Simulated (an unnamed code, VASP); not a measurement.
## Two plane-wave programs on Au

Contents of INCAR:

```
SYSTEM = Au
ALGO = Fast ; EDIFF = 1E-6
ENCUT = 520 ; ISIF = 2
ISMEAR = 0 ; LASPH = .True.
LCHARG = .False. ; LREAL = .False.
LWAVE = .False. ; NBANDS = 18
NELM = 100 ; PREC = Accurate
SIGMA = 0.15
```

KPOINTS

```
k-points
0
Gamma
  22 22 12
  0 0 0
```

Contents of POSCAR:

```
Au
1.0
    1.4510859337     -2.6279687326      0.0000000000
    1.4510859337      2.6279687326      0.0000000000
    0.0000000000      0.0000000000      4.6285911578
Au
2
Direct
    0.6653279700      0.3346720300      0.2500000000
    0.3346720300      0.6653279700      0.7500000000
```

Input for the unnamed code:

```yaml
crystal:
  lattice:
    - [1.4510859337, -2.6279687326, 0.0]
    - [1.4510859337, 2.6279687326, 0.0]
    - [0.0, 0.0, 4.6285911578]
  atoms:
    - { symbol: Au, position: [0.66532797, 0.33467203, 0.25] }
    - { symbol: Au, position: [0.33467203, 0.66532797, 0.75] }
basis:
  ecutwfc: 420
kpoints:
  mp_grid: { grid: [22, 22, 12] }
hamiltonian:
  xc: lda
scf:
  occupations: { method: gaussian, width: 0.15 }
output:
  forces: true
  stress: true
  eigenvalues: true
```

Alike in both runs: task single point; functional LDA; k mesh 22 × 22 × 12; occupations gaussian, width 0.15 eV; no spin polarisation.

|  | VASP | unnamed code |
| --- | --- | --- |
| version | VASP 6.6.1 | unnamed code |
| potentials or method | VASP PAW LDA potentials, release 64 (Au) | scalar-relativistic, plane waves, PAW |
| plane-wave cutoff (eV) | 520 | 420 |
| valence electrons in the cell | 22 | 38 |

VASP gave:

| Quantity | Value |
| --- | --- |
| gap on the k mesh at the Fermi level (eV) | none |
| pressure (GPa) | -8.8 |
| traceless stress, the component that is largest in VASP (GPa) | 3.15 |
| rms of the force components (eV/Å) | 0.024 |

**Question.** What did the unnamed code give for the same quantities?

**Answer.** gap on the k mesh at the Fermi level (eV): none; pressure (GPa): -9.3; traceless stress, the component that is largest in VASP (GPa): 3.09; rms of the force components (eV/Å): 0.023.

LDA's correlation is that of Perdew and Zunger in VASP and of Perdew and Wang (1992) in the unnamed code. Atom by atom the forces differ by 0.001 eV/Å (rms over components). A gap of «none» marks a metal or a gap that the smearing closes. VASP's potentials hold 22 valence electrons a cell and the unnamed code's 38, so a difference there can come from the potentials and not from the codes.

Neither program's run includes spin-orbit coupling.
